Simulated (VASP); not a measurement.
Write the native input for VASP 6.6.1 that does the following.

```
Task                   : relaxation of cell and atoms
Functional             : PBE
Potentials or basis    : VASP PAW PBE potentials, release 64 (Sr_sv, O)
Cutoff                 : 600 eV
k mesh                 : 4 × 2 × 2
Occupations            : gaussian, width 0.1 eV
Spin                   : no spin polarisation
Dipole correction      : no
Further INCAR settings : ALGO = Normal; EDIFF = 1e-06; IBRION = 2; EDIFFG = -0.025; NSW = 80; ISIF = 3
```

The structure of SrO lies in POSCAR:

```
SrO
1.0
   -3.7111390344     -0.0071534627     -0.0477656987
   -0.0863914718      0.0559889952     -6.5500441629
   -0.0143069254     -7.3816210296      0.0619124416
Sr O
4 4
Direct
    0.5155193417      0.7491614251      0.7341917184
    0.4970337608      0.7813418888      0.2688059069
    0.4781099793      0.2527941266      0.7493465432
    0.5624669462      0.2584611877      0.2289524859
   -0.0377159121      0.9871349367      0.7711612095
    0.0627271025      0.9924002602      0.2622486311
    0.4727078139      0.5194788991      0.4789667220
    0.4491509676      0.4592272757      0.0063267831
```

The input as run:

INCAR

```
PREC = Accurate
ENCUT = 600
EDIFF = 1E-6
ISMEAR = 0
SIGMA = 0.1
LREAL = F
LASPH = T
NELM = 60
ALGO = Normal
ISIF = 3
LWAVE = F
LCHARG = F
GGA = PE
IBRION = 2
NSW = 80
EDIFFG = -0.025
```

KPOINTS

```
Automatic mesh
0
Gamma
  4 2 2
```

Potentials or basis: VASP PAW PBE potentials, release 64 (Sr_sv, O).

Launch:

```bash
$ cat potpaw_PBE.64/Sr_sv/POTCAR potpaw_PBE.64/O/POTCAR > POTCAR
$ mpirun -np 1 vasp_std > vasp.out
```

It gave:

```
Relaxed volume                        : 17.53 Å³/atom
Relaxed cell                          : a = 3.657 Å, b = 6.359 Å, c = 7.317 Å, α = 106.24°, β = 60.61°, γ = 106.23°
Space group after relaxing (to 0.1 Å) : Fm-3m (No. 225)
Energy gained by relaxing             : 534.8 meV/atom
Ionic steps                           : 50
Pressure after relaxing               : -0.1 GPa
Largest force after relaxing          : 0.022 eV/Å
Band gap on the k mesh                : 3.22 eV (least direct gap 3.36 eV)
```

Caveat: the k points lie up to 0.52 Å⁻¹ apart in the final cell; the volume moved by over 15 % at a fixed basis, so the end points are rough.

Run time: 52 min on 1 thread of Intel(R) Xeon(R) 6975P-C (Granite Rapids), on a shared host, peak memory 0.35 GiB.
